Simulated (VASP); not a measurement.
# W2Cl3 (P4mm) in VASP: single point with PBE

Aim: the single point of W2Cl3 with PBE.

All numbers are computed with VASP 6.6.1; they aren't measurements. Logs are shortened: lines on timing, memory, paths and dates and some standing lists are left out, and cuts for length are marked.

### Step 1. The cell of the first run

Symmetry: P4mm, No. 99, tetragonal system. Conventional cell: a = 3.760 Å, b = 3.760 Å, c = 7.519 Å, α = 90.00°, β = 90.00°, γ = 90.00°. Within 3.3 Å of W (site symmetry 4mm) lie 5 Cl at 2.46 to 2.51 Å and 4 W at 2.87 Å. W (site symmetry 4mm) has 8 W at 2.87 to 3.76 Å and 8 Cl at 3.00 to 3.33 Å within 3.8 Å. Cl (site symmetry 2mm) has 4 W at 2.51 to 3.33 Å and 4 Cl at 2.66 Å within 3.4 Å. Within 3.3 Å of Cl (site symmetry 4mm) lie 5 W at 2.46 to 3.00 Å.

The cell was generated, and may not be a known phase.

### Step 2. Single point, PBE

File INCAR:

```
PREC = Accurate
ENCUT = 500
EDIFF = 1E-6
ISMEAR = 0
SIGMA = 0.2
LREAL = F
LASPH = T
NELM = 120
ALGO = Normal
ISIF = 2
LWAVE = F
LCHARG = F
GGA = PE
NBANDS = 32
GGA_COMPAT = F
```

File KPOINTS:

```
regular mesh
0
Gamma
  4 4 3
```

File POSCAR:

```
W2Cl3
1.0
    3.7597365381      0.0000000000      0.0000000000
    0.0000000000      3.7597365381      0.0000000000
    0.0000000000      0.0000000000      7.5194129825
W Cl
2 3
Direct
    0.0000000000      0.0000000000      0.6594700561
    0.5000000000      0.5000000000      0.5160407633
    0.5000000000      0.0000000000      0.8812920557
    0.0000000000      0.5000000000      0.8812920557
    0.0000000000      0.0000000000      0.3319049891
```

Potentials or basis: VASP PAW PBE potentials, release 64 (W_sv, Cl).

Run with:

```console
cat potpaw_PBE.64/W_sv/POTCAR potpaw_PBE.64/Cl/POTCAR > POTCAR
mpirun -np 1 vasp_std > vasp.out
```

OUTCAR:

```text
PREC = Accurate
   ENCUT = 500
   EDIFF = 1E-6
   ISMEAR = 0
   LREAL = F
   LASPH = T
   NELM = 120
   ISIF = 2
   GGA = PE

 ion  position               nearest neighbor table
   1  0.000  0.000  0.659-   5 2.46   4 2.51   3 2.51   4 2.51   3 2.51   2 2.87   2 2.87   2 2.87
                             2 2.87
   2  0.500  0.500  0.516-   1 2.87   1 2.87   1 2.87   1 2.87   5 3.00   5 3.00   5 3.00   5 3.00

   3  0.500  0.000  0.881-   1 2.51   1 2.51   4 2.66   4 2.66   4 2.66   4 2.66
   4  0.000  0.500  0.881-   1 2.51   1 2.51   3 2.66   3 2.66   3 2.66   3 2.66
   5  0.000  0.000  0.332-   1 2.46   2 3.00   2 3.00   2 3.00   2 3.00

  LATTYP: Found a simple tetragonal cell.
 ALAT       =     3.7597365381
 C/A-ratio  =     1.9999840165

  Lattice vectors:

 A1 = (   3.7597365381,   0.0000000000,   0.0000000000)
 A2 = (   0.0000000000,   3.7597365381,   0.0000000000)
 A3 = (   0.0000000000,   0.0000000000,   7.5194129825)

Analysis of symmetry for initial positions (statically):
=====================================================================
 Subroutine PRICEL returns:
 Original cell was already a primitive cell.

 Routine SETGRP: Setting up the symmetry group for a
 simple tetragonal supercell.

 Subroutine GETGRP returns: Found  8 space group operations
 (whereof  8 operations were pure point group operations)
 out of a pool of 16 trial point group operations.

The static configuration has the point symmetry C_4v.

Analysis of symmetry for dynamics (positions and initial velocities):
=====================================================================
 Subroutine PRICEL returns:
 Original cell was already a primitive cell.

 Routine SETGRP: Setting up the symmetry group for a
 simple tetragonal supercell.

 Subroutine GETGRP returns: Found  8 space group operations
 (whereof  8 operations were pure point group operations)
 out of a pool of 16 trial point group operations.

The dynamic configuration has the point symmetry C_4v.

 Subroutine INISYM returns: Found  8 space group operations
 (whereof  8 operations are pure point group operations),
 and found     1 'primitive' translations

----------------------------------------------------------------------------------------

                                     Primitive cell

  volume of cell :     106.2916

  direct lattice vectors                    reciprocal lattice vectors
     3.759736538  0.000000000  0.000000000     0.265976084  0.000000000  0.000000000
     0.000000000  3.759736538  0.000000000     0.000000000  0.265976084  0.000000000
     0.000000000  0.000000000  7.519412982     0.000000000  0.000000000  0.132989105

  length of vectors
     3.759736538  3.759736538  7.519412982     0.265976084  0.265976084  0.132989105

  position of ions in fractional coordinates (direct lattice)
     0.000000000  0.000000000  0.659470056
     0.500000000  0.500000000  0.516040763
     0.500000000  0.000000000  0.881292056
     0.000000000  0.500000000  0.881292056
     0.000000000  0.000000000  0.331904989

  ion indices of the primitive-cell ions
   primitive index   ion index
                 1           1
                 2           2
                 3           3
                 4           4
                 5           5

----------------------------------------------------------------------------------------

 KPOINTS: regular mesh

Automatic generation of k-mesh.
 Grid dimensions read from file:
 generate k-points for:    4    4    3

 Generating k-lattice:

  Cartesian coordinates                     Fractional coordinates (reciprocal lattice)
     0.066494021  0.000000000  0.000000000     0.250000000  0.000000000  0.000000000
     0.000000000  0.066494021  0.000000000     0.000000000  0.250000000  0.000000000
     0.000000000  0.000000000  0.044329702     0.000000000  0.000000000  0.333333333

  Length of vectors
     0.066494021  0.066494021  0.044329702

  Shift w.r.t. Gamma in fractional coordinates (k-lattice)
     0.000000000  0.000000000  0.000000000

 Subroutine IBZKPT returns following result:
 ===========================================

 Found     12 irreducible k-points:

 Following reciprocal coordinates:
            Coordinates               Weight
  0.000000  0.000000  0.000000      1.000000
  0.250000  0.000000  0.000000      4.000000
  0.500000  0.000000  0.000000      2.000000
  0.250000  0.250000  0.000000      4.000000
  0.500000  0.250000  0.000000      4.000000
  0.500000  0.500000  0.000000      1.000000
  0.000000  0.000000  0.333333      2.000000
  0.250000  0.000000  0.333333      8.000000
  0.500000  0.000000  0.333333      4.000000
  0.250000  0.250000  0.333333      8.000000
  0.500000  0.250000  0.333333      8.000000
  0.500000  0.500000  0.333333      2.000000
   k-points           NKPTS =     12   k-points in BZ     NKDIM =     12   number of bands    NBANDS=     32
   number of dos      NEDOS =    301   number of ions     NIONS =      5
   total plane-waves  NPLWV =  43904
   dimension x,y,z NGX =    28 NGY =   28 NGZ =   56
   dimension x,y,z NGXF=    56 NGYF=   56 NGZF=  112
   ions per type =               2   3
   NGX,Y,Z   is equivalent  to a cutoff of  12.38, 12.38, 12.38 a.u.
   NGXF,Y,Z  is equivalent  to a cutoff of  24.76, 24.76, 24.76 a.u.
 SYSTEM =  unknown system
   PREC   = accura    normal or accurate (medium, high low for compatibility)
   ISTART =      0    job   : 0-new  1-cont  2-samecut
   ICHARG =      2    charge: 1-file 2-atom 10-const
   ISPIN  =      1    spin polarized calculation?
   LNONCOLLINEAR =      F non collinear calculations
   LSORBIT =      F    spin-orbit coupling
   LASPH  =      T    aspherical Exc in radial PAW
   ENCUT  =  500.0 eV  36.75 Ry    6.06 a.u.   6.85  6.85 13.71*2*pi/ulx,y,z
   NELM   =    120;   NELMIN=  2; NELMDL= -5     # of ELM steps
   EDIFF  = 0.1E-05   stopping-criterion for ELM
   LREAL  =      F    real-space projection
   EDIFFG = 0.1E-04   stopping-criterion for IOM
   NSW    =      0    number of steps for IOM
   IBRION =     -1    ionic relax: 0-MD 1-quasi-New 2-CG
   NFREE  =      0    steps in history (QN), initial steepest desc. (CG)
   ISIF   =      2    stress and relaxation
   ISYM   =      2    0-nonsym 1-usesym 2-fastsym
   POTIM  = 0.5000    time-step for ionic-motion
   TEBEG  =    0.0;   TEEND  =   0.0 temperature during run
   PSTRESS=    0.0 pullay stress
   NELECT =      49.0000    total number of electrons
   NUPDOWN=      -1.0000    fix difference up-down
   EMIN   =  10.00;   EMAX   =-10.00  energy-range for DOS
   EFERMI =   0.00;   METHOD = LEGACY
   ISMEAR =     0;   SIGMA  =   0.20  broadening in eV -4-tet -1-fermi 0-gaus
   EFERMI_NEDOS =   21; number of points for ismear=-14 and -15
   IALGO  =     38    algorithm
   IMIX   =      4    mixing-type and parameters
     AMIX     =   0.40;   BMIX     =  1.00
     AMIX_MAG =   1.60;   BMIX_MAG =  1.00
  volume/ion in A,a.u.               =      21.26       143.46
  Fermi-wavevector in a.u.,A,eV,Ry     =   1.264660  2.389862 21.760696  1.599366
  Thomas-Fermi vector in A             =   2.397954
   LORBIT       =      0    0 simple, 1 ext, 2 COOP (PROOUT), +10 PAW based schemes
   GGA     = PE    functional components
   LHFCALC =     F    Hartree Fock is set to
   AEXX    =    0.0000 exact exchange contribution
   IVDW    =     0    specifies the selected vdW correction
   LEPSILON=     F    determine dielectric tensor
   LRPA    =     F    only Hartree local field effects (RPA)
 non-spin polarized calculation
 Gauss-broadening in eV      SIGMA  =   0.20
  energy-cutoff  :      500.00
  volume of cell :      106.29
 maximum number of plane-waves:      2732
 NGX is ok and might be reduce to    28

 number of electron      48.9999995 magnetization

 Free energy of the ion-electron system (eV)
  ---------------------------------------------------
  ext. energy  EPLUGINS =         0.00000000
  ---------------------------------------------------
  free energy    TOTEN  =       -28.03008574 eV

  energy without entropy =      -27.95623920  energy(sigma->0) =      -27.99316247

 E-fermi :   5.7436     XC(G=0): -10.0871

 val. band max:        5.7393793449   @ k =   0.5000   0.2500   0.3333
 cond. band min:       5.8892207648   @ k =   0.5000   0.5000   0.3333
 fundamental gap:      0.1498414198
 Fermi energy:         5.7436400294

 k-point     1 :       0.0000    0.0000    0.0000
  band No.  band energies     occupation
      1     -69.0602      2.00000
      2     -68.5004      2.00000
      3     -33.3987      2.00000
      4     -33.1893      2.00000
      5     -33.1893      2.00000
      6     -32.8035      2.00000
[... 24 lines left out ...]
     31       8.5809      0.00000
     32       9.4227      0.00000

 k-point     2 :       0.2500    0.0000    0.0000
  band No.  band energies     occupation
      1     -69.0590      2.00000
      2     -68.5010      2.00000
      3     -33.4106      2.00000
      4     -33.1991      2.00000
      5     -33.1576      2.00000
      6     -32.7780      2.00000
[... 24 lines left out ...]
     31       8.9080      0.00000
     32      10.5363      0.00000

 k-point     3 :       0.5000    0.0000    0.0000
  band No.  band energies     occupation
      1     -69.0578      2.00000
      2     -68.5016      2.00000
      3     -33.4201      2.00000
      4     -33.2112      2.00000
      5     -33.1221      2.00000
      6     -32.7476      2.00000
[... 24 lines left out ...]
     31       9.2340      0.00000
     32       9.5233      0.00000

 k-point     4 :       0.2500    0.2500    0.0000
  band No.  band energies     occupation
      1     -69.0582      2.00000
      2     -68.5012      2.00000
      3     -33.4069      2.00000
      4     -33.2232      2.00000
      5     -33.1710      2.00000
      6     -32.7721      2.00000
[... 234 lines left out ...]
     31       8.5505      0.00000
     32      10.3661      0.00000

 k-point    11 :       0.5000    0.2500    0.3333
  band No.  band energies     occupation
      1     -69.0575      2.00000
      2     -68.5013      2.00000
      3     -33.4067      2.00000
      4     -33.2340      2.00000
      5     -33.1920      2.00000
      6     -32.7813      2.00000
[... 24 lines left out ...]
     31       9.7128      0.00000
     32      10.5534      0.00000

 k-point    12 :       0.5000    0.5000    0.3333
  band No.  band energies     occupation
      1     -69.0572      2.00000
      2     -68.5010      2.00000
      3     -33.3886      2.00000
      4     -33.2580      2.00000
      5     -33.2580      2.00000
      6     -32.7996      2.00000
[... 24 lines left out ...]
     31       8.4941      0.00000
     32      10.4067      0.00000

------------------------ aborting loop because EDIFF is reached ----------------------------------------

  FORCE on cell =-STRESS in cart. coord.  units (eV):
  Direction    XX          YY          ZZ          XY          YZ          ZX
  --------------------------------------------------------------------------------------
  -------------------------------------------------------------------------------------
  Total        0.0096426      0.0096426      0.4672933      0.0000000      0.0000000      0.0000000
  in kB        0.1453473      0.1453473      7.0437078      0.0000000      0.0000000      0.0000000
  external PRESSURE =       2.4448008 kB  Pullay stress =       0.0000000 kB

 VOLUME and BASIS-vectors are now :
 -----------------------------------------------------------------------------
  energy-cutoff  :      500.00
  volume of cell :      106.29
      direct lattice vectors                 reciprocal lattice vectors
     3.759736538  0.000000000  0.000000000     0.265976084  0.000000000  0.000000000
     0.000000000  3.759736538  0.000000000     0.000000000  0.265976084  0.000000000
     0.000000000  0.000000000  7.519412982     0.000000000  0.000000000  0.132989105

 POSITION                                       TOTAL-FORCE (eV/Angst)
 -----------------------------------------------------------------------------------
      0.00000      0.00000      4.95883         0.000000      0.000000     -0.003489
      1.87987      1.87987      3.88032        -0.000000     -0.000000     -0.018092
      1.87987      0.00000      6.62680         0.000000      0.000000      0.013489
      0.00000      1.87987      6.62680         0.000000      0.000000      0.013489
      0.00000      0.00000      2.49573         0.000000      0.000000     -0.005396
 -----------------------------------------------------------------------------------
    total drift:                                0.000000     -0.000000     -0.000071

  FREE ENERGIE OF THE ION-ELECTRON SYSTEM (eV)
  ---------------------------------------------------
  free  energy   TOTEN  =       -28.0300857385 eV

  energy  without entropy=      -27.9562391966  energy(sigma->0) =      -27.99316247
```

Wall time 58 s (1 thread of Intel Xeon 8481C, shared host); peak memory 0.2 GiB.

What came out:

```yaml
Free_energy: -28.0301 eV
Pressure: 0.2 GPa
Largest_force: 0.018 eV/Å
Band_gap_on_the_k_mesh: zero (an odd number of electrons rules out a gap without spin polarisation)
```

Forces on the atoms (eV/Å):
```
W    0.000  0.000 -0.003
W    0.000  0.000 -0.018
Cl   0.000  0.000  0.013
Cl   0.000  0.000  0.013
Cl   0.000  0.000 -0.005
```

Caveat: the k points lie up to 0.42 Å⁻¹ apart, too coarse for converged energies and pressures of a metal; spin-orbit coupling is left out, which moves the levels of the heavy elements; this functional lacks dispersion, which binds layers or chains, so the pressure and a relaxed spacing across them are unreliable; an odd number of electrons without spin polarisation forces a metal; a magnetic or distorted state may lie lower.

The gap in the log of VASP goes by the Fermi energy; the results here count the filled bands.